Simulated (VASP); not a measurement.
Crystal: Al.

```
CELL_PARAMETERS angstrom
-1.60644 1.60644 1.47792
1.60644 -1.60644 1.47792
1.60644 1.60644 -1.47792
ATOMIC_POSITIONS crystal
Al 0.00000 0.00000 0.00000
```

Base run:

```yaml
Program: VASP 6.6.1
Functional: RPBE
Dispersion: D4
Potentials_or_basis: VASP PAW PBE potentials, release 64 (Al)
Cutoff: 500 eV
k_mesh: 26 × 26 × 26
Occupations: gaussian, width 0.15 eV
Spin: no spin polarisation
```

Its results: band gap on the k mesh zero (an odd number of electrons rules out a gap without spin polarisation); pressure 3.5 GPa.

**Question.** The run is repeated on the same cell with these changes: functional from RPBE to PBEsol; dispersion from D4 to none. What comes out?

**Answer.** Band gap on the k mesh zero (an odd number of electrons rules out a gap without spin polarisation); pressure 7.4 GPa.

Several settings changed at once.

Caveats: the cell stands under pressure; the PAW data sets were made with another functional, which shifts forces and pressure a little.

Wall-clock times: PBEsol single point, 80 s on one MPI rank of Intel Xeon 8481C; RPBE+D4 single point, 91 s on one MPI rank of Intel Xeon (Emerald Rapids). Launch command: `mpirun -np 1 vasp_std > vasp.out`. This isn't a like-for-like benchmark. The hosts were shared with other jobs, which can slow a run.
